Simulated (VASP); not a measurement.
# GaP in VASP: notebook

The runs below take GaP through single point, with LDA.

Everything below comes from runs of VASP 6.6.1. Logs are shortened: lines on timing, memory, paths and dates and some standing lists are left out, and cuts for length are marked.

## (1) The cell of the first run

The cell holds a slab with vacuum, 2 atoms: a = 3.783 Å, b = 3.783 Å, c = 28.000 Å, α = 90.00°, β = 90.00°, γ = 120.00°.

## (2) Single point, LDA

File INCAR:

```
PREC = Accurate
ENCUT = 400
EDIFF = 1E-6
ISMEAR = 0
SIGMA = 0.02
LREAL = F
LASPH = T
NELM = 120
ALGO = Normal
ISIF = 2
LWAVE = F
LCHARG = F
LDIPOL = T
IDIPOL = 3
DIPOL = 0.5 0.5 0.500
NBANDS = 16
GGA_COMPAT = F
NELMDL = -8
```

File KPOINTS:

```
regular mesh
0
Gamma
  9 9 1
```

File POSCAR:

```
GaP
1.0
    3.7830000000      0.0000000000      0.0000000000
   -1.8915000000      3.2761741025      0.0000000000
    0.0000000000      0.0000000000     28.0000000000
Ga P
1 1
Direct
    0.3333333333      0.6666666667      0.5101964286
    0.6666666667      0.3333333333      0.4898035714
```

Potentials or basis: VASP PAW LDA potentials, release 64 (Ga_d, P).

On the command line:

```console
cat potpaw_LDA.64/Ga_d/POTCAR potpaw_LDA.64/P/POTCAR > POTCAR
mpirun -np 1 vasp_std > vasp.out
```

OUTCAR:

```text
PREC = Accurate
   ENCUT = 400
   EDIFF = 1E-6
   ISMEAR = 0
   LREAL = F
   LASPH = T
   NELM = 120
   ISIF = 2
   NELMDL = -8

 ion  position               nearest neighbor table
   1  0.333  0.667  0.510-   2 2.26   2 2.26   2 2.26
   2  0.667  0.333  0.490-   1 2.26   1 2.26   1 2.26

  LATTYP: Found a hexagonal cell.
 ALAT       =     3.7830000000
 C/A-ratio  =     7.4015331747

  Lattice vectors:

 A1 = (   3.7830000000,   0.0000000000,   0.0000000000)
 A2 = (  -1.8915000000,   3.2761741025,   0.0000000000)
 A3 = (   0.0000000000,   0.0000000000,  28.0000000000)

Analysis of symmetry for initial positions (statically):
=====================================================================
 Subroutine PRICEL returns:
 Original cell was already a primitive cell.

 Routine SETGRP: Setting up the symmetry group for a
 hexagonal supercell.

 Subroutine GETGRP returns: Found  6 space group operations
 (whereof  6 operations were pure point group operations)
 out of a pool of 24 trial point group operations.

The static configuration has the point symmetry C_3v.

Analysis of symmetry for dynamics (positions and initial velocities):
=====================================================================
 Subroutine PRICEL returns:
 Original cell was already a primitive cell.

 Routine SETGRP: Setting up the symmetry group for a
 hexagonal supercell.

 Subroutine GETGRP returns: Found  6 space group operations
 (whereof  6 operations were pure point group operations)
 out of a pool of 24 trial point group operations.

The dynamic configuration has the point symmetry C_3v.

 Subroutine INISYM returns: Found  6 space group operations
 (whereof  6 operations are pure point group operations),
 and found     1 'primitive' translations

----------------------------------------------------------------------------------------

                                     Primitive cell

  volume of cell :     347.0255

  direct lattice vectors                    reciprocal lattice vectors
     3.783000000  0.000000000  0.000000000     0.264340471  0.152617042  0.000000000
    -1.891500000  3.276174103  0.000000000     0.000000000  0.305234084  0.000000000
     0.000000000  0.000000000 28.000000000     0.000000000  0.000000000  0.035714286

  length of vectors
     3.783000000  3.783000000 28.000000000     0.305234084  0.305234084  0.035714286

  position of ions in fractional coordinates (direct lattice)
     0.333333333  0.666666667  0.510196429
     0.666666667  0.333333333  0.489803571

  ion indices of the primitive-cell ions
   primitive index   ion index
                 1           1
                 2           2

----------------------------------------------------------------------------------------

 KPOINTS: regular mesh

Automatic generation of k-mesh.
 Grid dimensions read from file:
 generate k-points for:    9    9    1

 Generating k-lattice:

  Cartesian coordinates                     Fractional coordinates (reciprocal lattice)
     0.029371163  0.016957449  0.000000000     0.111111111  0.000000000  0.000000000
     0.000000000  0.033914898  0.000000000     0.000000000  0.111111111  0.000000000
     0.000000000  0.000000000  0.035714286     0.000000000  0.000000000  1.000000000

  Length of vectors
     0.033914898  0.033914898  0.035714286

  Shift w.r.t. Gamma in fractional coordinates (k-lattice)
     0.000000000  0.000000000  0.000000000

 Subroutine IBZKPT returns following result:
 ===========================================

 Found     12 irreducible k-points:

 Following reciprocal coordinates:
            Coordinates               Weight
  0.000000  0.000000  0.000000      1.000000
  0.111111  0.000000  0.000000      6.000000
  0.222222 -0.000000  0.000000      6.000000
  0.333333  0.000000  0.000000      6.000000
  0.444444 -0.000000  0.000000      6.000000
  0.111111  0.111111  0.000000      6.000000
  0.222222  0.111111  0.000000     12.000000
  0.333333  0.111111  0.000000     12.000000
  0.444444  0.111111  0.000000      6.000000
  0.222222  0.222222  0.000000      6.000000
  0.333333  0.222222  0.000000     12.000000
  0.333333  0.333333  0.000000      2.000000
   k-points           NKPTS =     12   k-points in BZ     NKDIM =     12   number of bands    NBANDS=     16
   number of dos      NEDOS =    301   number of ions     NIONS =      2
   total plane-waves  NPLWV = 150528
   dimension x,y,z NGX =    28 NGY =   28 NGZ =  192
   dimension x,y,z NGXF=    56 NGYF=   56 NGZF=  384
   ions per type =               1   1
   NGX,Y,Z   is equivalent  to a cutoff of  12.30, 12.30, 11.40 a.u.
   NGXF,Y,Z  is equivalent  to a cutoff of  24.61, 24.61, 22.80 a.u.
 SYSTEM =  unknown system
   PREC   = accura    normal or accurate (medium, high low for compatibility)
   ISTART =      0    job   : 0-new  1-cont  2-samecut
   ICHARG =      2    charge: 1-file 2-atom 10-const
   ISPIN  =      1    spin polarized calculation?
   LNONCOLLINEAR =      F non collinear calculations
   LSORBIT =      F    spin-orbit coupling
   LASPH  =      T    aspherical Exc in radial PAW
   ENCUT  =  400.0 eV  29.40 Ry    5.42 a.u.   6.17  6.17 45.66*2*pi/ulx,y,z
   NELM   =    120;   NELMIN=  2; NELMDL= -8     # of ELM steps
   EDIFF  = 0.1E-05   stopping-criterion for ELM
   LREAL  =      F    real-space projection
   EDIFFG = 0.1E-04   stopping-criterion for IOM
   NSW    =      0    number of steps for IOM
   IBRION =     -1    ionic relax: 0-MD 1-quasi-New 2-CG
   NFREE  =      0    steps in history (QN), initial steepest desc. (CG)
   ISIF   =      2    stress and relaxation
   ISYM   =      2    0-nonsym 1-usesym 2-fastsym
   POTIM  = 0.5000    time-step for ionic-motion
   TEBEG  =    0.0;   TEEND  =   0.0 temperature during run
   PSTRESS=    0.0 pullay stress
   NELECT =      18.0000    total number of electrons
   NUPDOWN=      -1.0000    fix difference up-down
   EMIN   =  10.00;   EMAX   =-10.00  energy-range for DOS
   EFERMI =   0.00;   METHOD = LEGACY
   ISMEAR =     0;   SIGMA  =   0.02  broadening in eV -4-tet -1-fermi 0-gaus
   EFERMI_NEDOS =   21; number of points for ismear=-14 and -15
   IALGO  =     38    algorithm
   IMIX   =      4    mixing-type and parameters
     AMIX     =   0.40;   BMIX     =  1.00
     AMIX_MAG =   1.60;   BMIX_MAG =  1.00
  volume/ion in A,a.u.               =     173.51      1170.92
  Fermi-wavevector in a.u.,A,eV,Ry     =   0.610537  1.153747  5.071643  0.372755
  Thomas-Fermi vector in A             =   1.666134
   LORBIT       =      0    0 simple, 1 ext, 2 COOP (PROOUT), +10 PAW based schemes
   GGA     = CA    functional components
   LHFCALC =     F    Hartree Fock is set to
   AEXX    =    0.0000 exact exchange contribution
   IVDW    =     0    specifies the selected vdW correction
   LEPSILON=     F    determine dielectric tensor
   LRPA    =     F    only Hartree local field effects (RPA)
 non-spin polarized calculation
 Gauss-broadening in eV      SIGMA  =   0.02
  energy-cutoff  :      400.00
  volume of cell :      347.03
 maximum number of plane-waves:      6336
 NGX is ok and might be reduce to    28
   NGX = 13   NGY = 13   NGZ = 91

 dipolmoment           0.000000      0.000000      0.000002 electrons x Angstroem

 number of electron      18.0000013 magnetization

 dipolmoment           0.000000      0.000000     -0.070673 electrons x Angstroem

 Free energy of the ion-electron system (eV)
  ---------------------------------------------------
  ext. energy  EPLUGINS =         0.00000000
  ---------------------------------------------------
  free energy    TOTEN  =        -9.27209677 eV

  energy without entropy =       -9.27209677  energy(sigma->0) =       -9.27209677

 E-fermi :  -4.3109     XC(G=0):  -1.6625

 val. band max:       -4.4066922091   @ k =   0.0000   0.0000   0.0000
 cond. band min:      -2.4894679460   @ k =   0.3333   0.3333   0.0000
 fundamental gap:      1.9172242630
 Fermi energy:        -4.3109422722

 k-point     1 :       0.0000    0.0000    0.0000
  band No.  band energies     occupation
      1     -18.8531      2.00000
      2     -18.7433      2.00000
      3     -18.7433      2.00000
      4     -18.6602      2.00000
      5     -18.6602      2.00000
      6     -15.4980      2.00000
[... 8 lines left out ...]
     15       1.0352      0.00000
     16       1.4632      0.00000

 k-point     2 :       0.1111    0.0000    0.0000
  band No.  band energies     occupation
      1     -18.8481      2.00000
      2     -18.7465      2.00000
      3     -18.7394      2.00000
      4     -18.6623      2.00000
      5     -18.6572      2.00000
      6     -15.3583      2.00000
[... 8 lines left out ...]
     15       1.3304      0.00000
     16       1.5872      0.00000

 k-point     3 :       0.2222   -0.0000    0.0000
  band No.  band energies     occupation
      1     -18.8407      2.00000
      2     -18.7505      2.00000
      3     -18.7315      2.00000
      4     -18.6673      2.00000
      5     -18.6478      2.00000
      6     -14.9484      2.00000
[... 8 lines left out ...]
     15       2.2502      0.00000
     16       2.4477      0.00000

 k-point     4 :       0.3333    0.0000    0.0000
  band No.  band energies     occupation
      1     -18.8419      2.00000
      2     -18.7478      2.00000
      3     -18.7253      2.00000
      4     -18.6721      2.00000
      5     -18.6339      2.00000
      6     -14.3194      2.00000
[... 8 lines left out ...]
     15       3.1113      0.00000
     16       3.3468      0.00000
[... 96 lines left out ...]
 k-point    10 :       0.2222    0.2222    0.0000
  band No.  band energies     occupation
      1     -18.8344      2.00000
      2     -18.7495      2.00000
      3     -18.7258      2.00000
      4     -18.6706      2.00000
      5     -18.6348      2.00000
      6     -13.9680      2.00000
[... 8 lines left out ...]
     15       2.8103      0.00000
     16       3.1659      0.00000

 k-point    11 :       0.3333    0.2222    0.0000
  band No.  band energies     occupation
      1     -18.8335      2.00000
      2     -18.7449      2.00000
      3     -18.7268      2.00000
      4     -18.6695      2.00000
      5     -18.6331      2.00000
      6     -13.3989      2.00000
[... 8 lines left out ...]
     15       3.9486      0.00000
     16       4.2880      0.00000

 k-point    12 :       0.3333    0.3333    0.0000
  band No.  band energies     occupation
      1     -18.8295      2.00000
      2     -18.7439      2.00000
      3     -18.7285      2.00000
      4     -18.6666      2.00000
      5     -18.6373      2.00000
      6     -13.1561      2.00000
[... 8 lines left out ...]
     15       4.1636      0.00000
     16       4.8087      0.00000

------------------------ aborting loop because EDIFF is reached ----------------------------------------

 vacuum level on the upper side and lower side of the slab       (xc-potential included)        -0.516         0.496

  FORCE on cell =-STRESS in cart. coord.  units (eV):
  Direction    XX          YY          ZZ          XY          YZ          ZX
  --------------------------------------------------------------------------------------
  -------------------------------------------------------------------------------------
  Total        0.1435063      0.1435063     -0.2932652      0.0000000      0.0000000      0.0000000
  in kB        0.6625524      0.6625524     -1.3539723      0.0000000      0.0000000      0.0000000
  external PRESSURE =      -0.0096225 kB  Pullay stress =       0.0000000 kB

 VOLUME and BASIS-vectors are now :
 -----------------------------------------------------------------------------
  energy-cutoff  :      400.00
  volume of cell :      347.03
      direct lattice vectors                 reciprocal lattice vectors
     3.783000000  0.000000000  0.000000000     0.264340471  0.152617042  0.000000000
    -1.891500000  3.276174103  0.000000000     0.000000000  0.305234084  0.000000000
     0.000000000  0.000000000 28.000000000     0.000000000  0.000000000  0.035714286

 POSITION                                       TOTAL-FORCE (eV/Angst)
 -----------------------------------------------------------------------------------
     -0.00000      2.18412     14.28550         0.000000     -0.000000     -0.416827
      1.89150      1.09206     13.71450        -0.000000      0.000000      0.416827
 -----------------------------------------------------------------------------------
    total drift:                                0.000001     -0.000000      0.000935

  FREE ENERGIE OF THE ION-ELECTRON SYSTEM (eV)
  ---------------------------------------------------
  free  energy   TOTEN  =        -9.2720967660 eV

  energy  without entropy=       -9.2720967660  energy(sigma->0) =       -9.27209677

 vacuum level on the upper side and lower side of the slab         0.578         1.611
```

Wall time 1.8 min (1 thread of Intel Xeon 8481C, shared host); peak memory 0.3 GiB.

Results:

```yaml
Free_energy: -9.2721 eV
Largest_force: 0.417 eV/Å
Band_gap_on_the_k_mesh: 1.92 eV (least direct gap 1.96 eV)
```

Forces in eV/Å, atoms in the order of the input:
```
Ga   0.000  0.000 -0.417
P    0.000  0.000  0.417
```

Levels at points of the mesh, in eV from the valence-band top:
| k point | band 5 | band 6 | band 7 | band 8 | band 9 | band 10 | band 11 | band 12 | band 13 | band 14 |
| --- | --- | --- | --- | --- | --- | --- | --- | --- | --- | --- |
| (0.00, 0.00, 0.00) | -14.25 | -11.09 | -2.63 | 0.00 | 0.00 | 2.35 | 3.52 | 5.08 | 5.22 | 5.22 |

## (3) Single point, LDA

This run uses another cell than the first one.

File INCAR:

```
PREC = Accurate
ENCUT = 400
EDIFF = 1E-6
ISMEAR = 0
SIGMA = 0.02
LREAL = False
LASPH = True
NELM = 120
ALGO = Normal
ISIF = 2
LWAVE = False
LCHARG = False
LDIPOL = True
IDIPOL = 3
DIPOL = 0.5 0.5 0.500
NBANDS = 16
GGA_COMPAT = False
NELMDL = -8
```

File KPOINTS:

```
Automatic mesh
0
Gamma
  9 9 1
```

File POSCAR:

```
GaP
1.0
    3.8320000000      0.0000000000      0.0000000000
   -1.9160000000      3.3186093473      0.0000000000
    0.0000000000      0.0000000000     28.0000000000
Ga P
1 1
Direct
    0.3333333333      0.6666666667      0.5076607143
    0.6666666667      0.3333333333      0.4923392857
```

Potentials or basis: VASP PAW LDA potentials, release 64 (Ga_d, P).

On the command line:

```console
cat potpaw_LDA.64/Ga_d/POTCAR potpaw_LDA.64/P/POTCAR > POTCAR
mpirun -np 1 vasp_std > vasp.out
```

Run time: 94 s. Hardware: 1 thread of Intel Xeon 8481C, shared host; peak memory 0.31 GiB.

The run converged. Its results:

```yaml
Free_energy: -9.3084 eV
Largest_force: 0.138 eV/Å
Band_gap_on_the_k_mesh: 1.95 eV (least direct gap 2.07 eV)
```

Forces on the atoms (eV/Å):
```
Ga   0.000  0.000 -0.138
P    0.000  0.000  0.138
```

Levels at points of the mesh, in eV from the valence-band top:
```
           k point  band 5  band 6  band 7  band 8  band 9  band 10  band 11  band 12  band 13  band 14
(0.00, 0.00, 0.00)  -14.43  -11.14   -2.45   -0.33   -0.33     1.95     3.75     4.93     4.93     5.23
```
